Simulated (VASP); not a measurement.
# Se (Fd-3m) in VASP: notebook

The runs below take Se through single point, with PBE, r2SCAN.

Program: VASP 6.6.1. These are calculated values, not measurements. Logs are shortened: lines on timing, memory, paths and dates and some standing lists are left out, and cuts for length are marked.

## Step 1: The cell of the first run

The structure is cubic, space group Fd-3m (No. 227). Conventional cell: a = 6.333 Å, b = 6.333 Å, c = 6.333 Å, α = 90.00°, β = 90.00°, γ = 90.00°. Within 3.6 Å of Se (site symmetry -43m) lie 4 Se at 2.74 Å.

This isn't the form of Se at room conditions, which is trigonal, of chains.

## Step 2: Single point, PBE

Contents of INCAR:

```
SYSTEM = Se
  ALGO = Normal
  EDIFF = 1E-6
  ENCUT = 520
  GGA = PE
  ISIF = 2
  ISMEAR = -1
  LASPH = .TRUE.
  LCHARG = .TRUE.
  LELF = .TRUE.
  LREAL = .FALSE.
  LVHAR = .TRUE.
  LWAVE = .FALSE.
  NBANDS = 13
  NELM = 80
  PREC = Accurate
  SIGMA = 0.06122561905347299
```

Contents of KPOINTS:

```
k-points
0
G
  15 15 15
  0 0 0
```

Contents of POSCAR:

```
Se
1.0
    0.0000000000      3.1664636212      3.1664636212
    3.1664636212      0.0000000000      3.1664636212
    3.1664636212      3.1664636212      0.0000000000
Se
2
Direct
    0.0000000000      0.0000000000      0.0000000000
    0.2500000000      0.2500000000      0.2500000000
```

Potentials or basis: VASP PAW PBE potentials, release 64 (Se).

Run with:

```console
cat potpaw_PBE.64/Se/POTCAR > POTCAR
mpirun -np 1 vasp_std > vasp.out
```

OUTCAR:

```text
SYSTEM = Se
   EDIFF = 1E-6
   ENCUT = 520
   GGA = PE
   ISIF = 2
   ISMEAR = -1
   LASPH = .TRUE.
   LREAL = .FALSE.
   NELM = 80
   PREC = Accurate

 ion  position               nearest neighbor table
   1  0.000  0.000  0.000-   2 2.74   2 2.74   2 2.74   2 2.74
   2  0.250  0.250  0.250-   1 2.74   1 2.74   1 2.74   1 2.74

  LATTYP: Found a face centered cubic cell.
 ALAT       =     6.3329272424

  Lattice vectors:

 A1 = (   0.0000000000,   3.1664636212,   3.1664636212)
 A2 = (   3.1664636212,   0.0000000000,   3.1664636212)
 A3 = (   3.1664636212,   3.1664636212,   0.0000000000)

Analysis of symmetry for initial positions (statically):
=====================================================================
 Subroutine PRICEL returns:
 Original cell was already a primitive cell.

 Routine SETGRP: Setting up the symmetry group for a
 face centered cubic supercell.

 Subroutine GETGRP returns: Found 48 space group operations
 (whereof 24 operations were pure point group operations)
 out of a pool of 48 trial point group operations.

The static configuration has the point symmetry T_d .
 The point group associated with its full space group is O_h .

Analysis of symmetry for dynamics (positions and initial velocities):
=====================================================================
 Subroutine PRICEL returns:
 Original cell was already a primitive cell.

 Routine SETGRP: Setting up the symmetry group for a
 face centered cubic supercell.

 Subroutine GETGRP returns: Found 48 space group operations
 (whereof 24 operations were pure point group operations)
 out of a pool of 48 trial point group operations.

The dynamic configuration has the point symmetry T_d .
 The point group associated with its full space group is O_h .

 Subroutine INISYM returns: Found 48 space group operations
 (whereof 24 operations are pure point group operations),
 and found     1 'primitive' translations

----------------------------------------------------------------------------------------

                                     Primitive cell

  volume of cell :      63.4970

  direct lattice vectors                    reciprocal lattice vectors
     0.000000000  3.166463621  3.166463621    -0.157904862  0.157904862  0.157904862
     3.166463621  0.000000000  3.166463621     0.157904862 -0.157904862  0.157904862
     3.166463621  3.166463621  0.000000000     0.157904862  0.157904862 -0.157904862

  length of vectors
     4.478055798  4.478055798  4.478055798     0.273499243  0.273499243  0.273499243

  position of ions in fractional coordinates (direct lattice)
     0.000000000  0.000000000  0.000000000
     0.250000000  0.250000000  0.250000000

  ion indices of the primitive-cell ions
   primitive index   ion index
                 1           1
                 2           2

----------------------------------------------------------------------------------------

 KPOINTS: k-points

Automatic generation of k-mesh.
 Grid dimensions read from file:
 generate k-points for:   15   15   15

 Generating k-lattice:

  Cartesian coordinates                     Fractional coordinates (reciprocal lattice)
    -0.010526991  0.010526991  0.010526991     0.066666667  0.000000000  0.000000000
     0.010526991 -0.010526991  0.010526991     0.000000000  0.066666667  0.000000000
     0.010526991  0.010526991 -0.010526991     0.000000000  0.000000000  0.066666667

  Length of vectors
     0.018233283  0.018233283  0.018233283

  Shift w.r.t. Gamma in fractional coordinates (k-lattice)
     0.000000000  0.000000000  0.000000000

 Subroutine IBZKPT returns following result:
 ===========================================

 Found    120 irreducible k-points:

 Following reciprocal coordinates:
            Coordinates               Weight
  0.000000  0.000000  0.000000      1.000000
  0.066667  0.000000  0.000000      8.000000
  0.133333  0.000000  0.000000      8.000000
  0.200000  0.000000  0.000000      8.000000
  0.266667  0.000000  0.000000      8.000000
  0.333333  0.000000  0.000000      8.000000
[... 16 lines left out ...]
  0.133333  0.133333  0.000000      6.000000
  0.200000  0.133333  0.000000     24.000000
 [... further k-points ...]
   k-points           NKPTS =    120   k-points in BZ     NKDIM =    120   number of bands    NBANDS=     13
   number of dos      NEDOS =    301   number of ions     NIONS =      2
   total plane-waves  NPLWV =  46656
   dimension x,y,z NGX =    36 NGY =   36 NGZ =   36
   dimension x,y,z NGXF=    72 NGYF=   72 NGZF=   72
   ions per type =               2
   NGX,Y,Z   is equivalent  to a cutoff of  13.36, 13.36, 13.36 a.u.
   NGXF,Y,Z  is equivalent  to a cutoff of  26.73, 26.73, 26.73 a.u.
 SYSTEM =  Se
   PREC   = accura    normal or accurate (medium, high low for compatibility)
   ISTART =      0    job   : 0-new  1-cont  2-samecut
   ICHARG =      2    charge: 1-file 2-atom 10-const
   ISPIN  =      1    spin polarized calculation?
   LNONCOLLINEAR =      F non collinear calculations
   LSORBIT =      F    spin-orbit coupling
   LASPH  =      T    aspherical Exc in radial PAW
   ENCUT  =  520.0 eV  38.22 Ry    6.18 a.u.   8.33  8.33  8.33*2*pi/ulx,y,z
   NELM   =     80;   NELMIN=  2; NELMDL= -5     # of ELM steps
   EDIFF  = 0.1E-05   stopping-criterion for ELM
   LREAL  =      F    real-space projection
   EDIFFG = 0.1E-04   stopping-criterion for IOM
   NSW    =      0    number of steps for IOM
   IBRION =     -1    ionic relax: 0-MD 1-quasi-New 2-CG
   NFREE  =      0    steps in history (QN), initial steepest desc. (CG)
   ISIF   =      2    stress and relaxation
   ISYM   =      2    0-nonsym 1-usesym 2-fastsym
   POTIM  = 0.5000    time-step for ionic-motion
   TEBEG  =    0.0;   TEEND  =   0.0 temperature during run
   PSTRESS=    0.0 pullay stress
   NELECT =      12.0000    total number of electrons
   NUPDOWN=      -1.0000    fix difference up-down
   EMIN   =  10.00;   EMAX   =-10.00  energy-range for DOS
   EFERMI =   0.00;   METHOD = LEGACY
   ISMEAR =    -1;   SIGMA  =   0.06  broadening in eV -4-tet -1-fermi 0-gaus
   EFERMI_NEDOS =   21; number of points for ismear=-14 and -15
   IALGO  =     38    algorithm
   IMIX   =      4    mixing-type and parameters
     AMIX     =   0.40;   BMIX     =  1.00
     AMIX_MAG =   1.60;   BMIX_MAG =  1.00
  volume/ion in A,a.u.               =      31.75       214.25
  Fermi-wavevector in a.u.,A,eV,Ry     =   0.939473  1.775346 12.008619  0.882609
  Thomas-Fermi vector in A             =   2.066788
   LORBIT       =      0    0 simple, 1 ext, 2 COOP (PROOUT), +10 PAW based schemes
   GGA     = PE    functional components
   LHFCALC =     F    Hartree Fock is set to
   AEXX    =    0.0000 exact exchange contribution
   IVDW    =     0    specifies the selected vdW correction
   LEPSILON=     F    determine dielectric tensor
   LRPA    =     F    only Hartree local field effects (RPA)
 non-spin polarized calculation
  energy-cutoff  :      520.00
  volume of cell :       63.50
 maximum number of plane-waves:      1736
 NGX is ok and might be reduce to    36

 number of electron      11.9999999 magnetization

 Free energy of the ion-electron system (eV)
  ---------------------------------------------------
  ext. energy  EPLUGINS =         0.00000000
  ---------------------------------------------------
  free energy    TOTEN  =        -6.00457031 eV

  energy without entropy =       -5.98275484  energy(sigma->0) =       -5.99366257

 E-fermi :   1.9967     XC(G=0):  -8.1486

 val. band max:        1.9933092928   @ k =  -0.3333   0.2667   0.0000
 cond. band min:       2.0034237052   @ k =  -0.4000   0.2000   0.0667
 fundamental gap:      0.0101144125
 Fermi energy:         1.9966783222

 k-point     1 :       0.0000    0.0000    0.0000
  band No.  band energies     occupation
      1     -13.2272      2.00000
      2      -8.2555      2.00000
      3      -1.3769      2.00000
      4      -1.3769      2.00000
      5      -1.3769      2.00000
      6       1.2608      1.99999
      7       1.2608      1.99999
      8       1.2608      1.99999
      9       6.4189      0.00000
     10       9.6770      0.00000
     11       9.6770      0.00000
     12      11.5741      0.00000
     13      11.5741      0.00000

 k-point     2 :       0.0667    0.0000    0.0000
  band No.  band energies     occupation
      1     -13.1985      2.00000
      2      -8.3271      2.00000
      3      -1.4185      2.00000
      4      -1.4185      2.00000
      5      -1.3957      2.00000
      6       1.3131      1.99997
      7       1.3224      1.99997
      8       1.3224      1.99997
      9       6.5662      0.00000
     10       9.5322      0.00000
     11       9.5322      0.00000
     12      11.4320      0.00000
     13      11.8602      0.00000

 k-point     3 :       0.1333    0.0000    0.0000
  band No.  band energies     occupation
      1     -13.1135      2.00000
      2      -8.5292      2.00000
      3      -1.5269      2.00000
      4      -1.5269      2.00000
      5      -1.4610      2.00000
      6       1.4857      1.99953
      7       1.4857      1.99953
      8       1.4905      1.99949
      9       6.9628      0.00000
     10       9.2762      0.00000
     11       9.2762      0.00000
     12      11.1435      0.00000
     13      12.5365      0.00000
[... 305 lines left out ...]
 k-point    23 :       0.1333    0.1333    0.0000
  band No.  band energies     occupation
      1     -13.0739      2.00000
      2      -8.6168      2.00000
      3      -1.7422      2.00000
      4      -1.7422      2.00000
      5      -1.0491      2.00000
      6       0.9732      2.00000
      7       1.8066      1.91421
      8       1.8066      1.91421
      9       7.1567      0.00000
     10       8.4985      0.00000
     11       9.9248      0.00000
     12      12.0066      0.00000
     13      12.0066      0.00000

 k-point    24 :       0.2000    0.1333    0.0000
  band No.  band energies     occupation
      1     -12.9711      2.00000
      2      -8.8372      2.00000
      3      -1.9167      2.00000
      4      -1.8928      2.00000
      5      -0.9416      2.00000
      6       0.9392      2.00000
      7       2.0547      0.55849
      8       2.0807      0.40471
      9       7.5766      0.00000
     10       8.1903      0.00000
     11       9.9508      0.00000
     12      11.8775      0.00000
     13      12.4531      0.00000

 [... further k-points ...]

------------------------ aborting loop because EDIFF is reached ----------------------------------------

  FORCE on cell =-STRESS in cart. coord.  units (eV):
  Direction    XX          YY          ZZ          XY          YZ          ZX
  --------------------------------------------------------------------------------------
  -------------------------------------------------------------------------------------
  Total        0.0087611      0.0087611      0.0087611      0.0000000      0.0000000      0.0000000
  in kB        0.2210629      0.2210629      0.2210629      0.0000000      0.0000000      0.0000000
  external PRESSURE =       0.2210629 kB  Pullay stress =       0.0000000 kB

 VOLUME and BASIS-vectors are now :
 -----------------------------------------------------------------------------
  energy-cutoff  :      520.00
  volume of cell :       63.50
      direct lattice vectors                 reciprocal lattice vectors
     0.000000000  3.166463621  3.166463621    -0.157904862  0.157904862  0.157904862
     3.166463621  0.000000000  3.166463621     0.157904862 -0.157904862  0.157904862
     3.166463621  3.166463621  0.000000000     0.157904862  0.157904862 -0.157904862

 POSITION                                       TOTAL-FORCE (eV/Angst)
 -----------------------------------------------------------------------------------
      0.00000      0.00000      0.00000         0.000000      0.000000      0.000000
      1.58323      1.58323      1.58323        -0.000000     -0.000000     -0.000000
 -----------------------------------------------------------------------------------
    total drift:                                0.000000      0.000000      0.000000

  FREE ENERGIE OF THE ION-ELECTRON SYSTEM (eV)
  ---------------------------------------------------
  free  energy   TOTEN  =        -6.0045703077 eV

  energy  without entropy=       -5.9827548381  energy(sigma->0) =       -5.99366257
```

Wall time 1.9 min (1 thread of Intel Xeon Platinum 8259CL at 2.50GHz (Skylake/Cascade Lake), shared host); peak memory 0.24 GiB.

Results:

| Property | Result |
| --- | --- |
| Free energy | -6.0046 eV |
| Pressure | 0.0 GPa |
| Band gap on the k mesh | zero (bands 6 and 7 overlap by 1.04 eV) |

Levels at points of the mesh, in eV from the Fermi level:
```
           k point  band 3  band 4  band 5  band 6  band 7  band 8  band 9  band 10
(0.00, 0.00, 0.00)   -3.37   -3.37   -3.37   -0.74   -0.74   -0.74    4.42     7.68
```

## Step 3: Single point, r2SCAN

This run uses another cell than the first one, of 33.02 Å³/atom.

Contents of POSCAR:

```
Se
1.0
    0.0000000000      3.2081323947      3.2081323947
    3.2081323947      0.0000000000      3.2081323947
    3.2081323947      3.2081323947      0.0000000000
Se
2
Direct
    0.0000000000      0.0000000000      0.0000000000
    0.2500000000      0.2500000000      0.2500000000
```

Contents of INCAR.step1:

```
SYSTEM = Se
PREC = Accurate ; ENCUT = 520
ISMEAR = -1 ; SIGMA = 0.1
LREAL = .FALSE. ; LASPH = .TRUE.
NELM = 80 ; NBANDS = 13
GGA = PE ; ALGO = Normal
EDIFF = 1E-4 ; LWAVE = .TRUE.
LCHARG = .FALSE.
```

Contents of INCAR.step2:

```
SYSTEM = Se
PREC = Accurate ; ENCUT = 520
EDIFF = 1E-6 ; ISMEAR = -1
SIGMA = 0.1 ; LREAL = .FALSE.
LASPH = .TRUE. ; NELM = 80
ALGO = Normal ; ISIF = 2
LWAVE = .FALSE. ; LCHARG = .TRUE.
METAGGA = R2SCAN ; LMIXTAU = .TRUE.
LELF = .TRUE. ; LVHAR = .TRUE.
NBANDS = 13 ; ISTART = 1
```

Contents of KPOINTS:

```
regular mesh
0
G
  9 9 9
  0 0 0
```

Potentials or basis: VASP PAW PBE potentials, release 64 (Se).

Run with:

```console
cat potpaw_PBE.64/Se/POTCAR > POTCAR
cp INCAR.step1 INCAR
mpirun -np 1 vasp_std > vasp.out
cp INCAR.step2 INCAR
mpirun -np 1 vasp_std > vasp.out
```

It took 2.9 min on 1 thread of AMD EPYC 7R43 (Zen 3), shared host; peak memory 0.18 GiB.

The run converged. Its results:

| Quantity | Value |
| --- | --- |
| Free energy | -27.2824 eV |
| Pressure | -2.3 GPa |
| Band gap on the k mesh | zero (bands 6 and 7 overlap by 1.04 eV) |

Levels at points of the mesh, in eV from the Fermi level:
```
           k point  band 4  band 5  band 6  band 7  band 8  band 9
(0.00, 0.00, 0.00)   -3.45   -3.45   -0.73   -0.73   -0.73    4.75
```

Caveat: the PAW data sets were made with another functional, which shifts forces and pressure a little.

## Step 4: Single point, PBE

This run uses another cell than the first one, of 29.84 Å³/atom.

Contents of INCAR:

```
SYSTEM = Se
ALGO = Normal
EDIFF = 1E-6
ENCUT = 520
GGA = PE
ISIF = 2
ISMEAR = -1
LASPH = .TRUE.
LCHARG = .FALSE.
LREAL = .FALSE.
LWAVE = .FALSE.
NBANDS = 13
NELM = 80
PREC = Accurate
SIGMA = 0.06122561905347299
```

Contents of KPOINTS:

```
k-points
0
G
  15 15 15
  0 0 0
```

Contents of POSCAR:

```
Se
1.0
    0.0000000000      3.1018237771      3.1018237771
    3.1018237771      0.0000000000      3.1018237771
    3.1018237771      3.1018237771      0.0000000000
Se
2
Direct
    0.0000000000      0.0000000000      0.0000000000
    0.2500000000      0.2500000000      0.2500000000
```

Run with:

```console
cat potpaw_PBE.64/Se/POTCAR > POTCAR
mpirun -np 1 vasp_std > vasp.out
```

Run time: 62 s. Hardware: 1 thread of Intel Xeon Platinum 8259CL at 2.50GHz (Skylake/Cascade Lake), shared host; peak memory 0.24 GiB.

It converged, with:

```
Free energy            : -5.9732 eV
Pressure               : 2.8 GPa
Band gap on the k mesh : zero (bands 6 and 7 overlap by 1.12 eV)
```

Levels at points of the mesh, in eV from the Fermi level:
```csv
k point,band 3,band 4,band 5,band 6,band 7,band 8,band 9,band 10
"(0.00, 0.00, 0.00)",-3.60,-3.60,-3.60,-0.83,-0.83,-0.83,4.39,7.60
```

## Step 5: Single point, PBE

This run uses another cell than the first one, of 32.38 Å³/atom.

Contents of INCAR:

```
SYSTEM = Se
  PREC = Accurate
  ENCUT = 520
  EDIFF = 1E-6
  ISMEAR = -1
  SIGMA = 0.06122561905347299
  LREAL = .False.
  LASPH = .True.
  NELM = 100
  ALGO = Normal
  ISIF = 2
  LWAVE = .False.
  LCHARG = .False.
  GGA = PE
  NBANDS = 13
```

Contents of KPOINTS:

```
regular mesh
0
Gamma
  15 15 15
  0 0 0
```

Contents of POSCAR:

```
Se
1.0
    0.0000000000      3.1874341901      3.1874341901
    3.1874341901      0.0000000000      3.1874341901
    3.1874341901      3.1874341901      0.0000000000
Se
2
Direct
    0.0000000000      0.0000000000      0.0000000000
    0.2500000000      0.2500000000      0.2500000000
```

Run with:

```console
cat potpaw_PBE.64/Se/POTCAR > POTCAR
mpirun -np 1 vasp_std > vasp.out
```

Run time: 40 s. Hardware: 1 thread of Intel Xeon 6975P-C (Granite Rapids), shared host; peak memory 0.25 GiB.

Results (log left out):

```
Free energy            : -6.0018 eV
Pressure               : -0.7 GPa
Band gap on the k mesh : zero (bands 6 and 7 overlap by 1.02 eV)
```

Levels at points of the mesh, in eV from the Fermi level:
```
           k point  band 2  band 3  band 4  band 5  band 6  band 7  band 8  band 9  band 10  band 11
(0.00, 0.00, 0.00)  -10.30   -3.30   -3.30   -3.30   -0.71   -0.71   -0.71    4.43     7.71     7.71
```

## Step 6: Overview

| level | cell | k mesh | smearing | gap on the mesh (eV) | pressure (GPa) |
| --- | --- | --- | --- | --- | --- |
| PBE | a = 4.478 Å, angles 60.0°, 2 atoms | 15 × 15 × 15 | fermi-dirac 0.0612256 eV | none | 0.0 |
| r2SCAN | a = 4.537 Å, angles 60.0°, 2 atoms | 9 × 9 × 9 | fermi-dirac 0.1 eV | none | -2.3 |
| PBE | a = 4.387 Å, angles 60.0°, 2 atoms | 15 × 15 × 15 | fermi-dirac 0.0612256 eV | none | 2.8 |
| PBE | a = 4.508 Å, angles 60.0°, 2 atoms | 15 × 15 × 15 | fermi-dirac 0.0612256 eV | none | -0.7 |

Alike in all rows: task single point; potentials or basis VASP PAW PBE potentials, release 64 (Se); no spin polarisation; cutoff (eV) 520.

Caveats: the PAW data sets were made with another functional, which shifts forces and pressure a little (at least some runs).

Total energies depend on the potentials used, so only differences within one code and one set of settings carry meaning.

The gap in the log of VASP goes by the Fermi energy; the results here count the filled bands.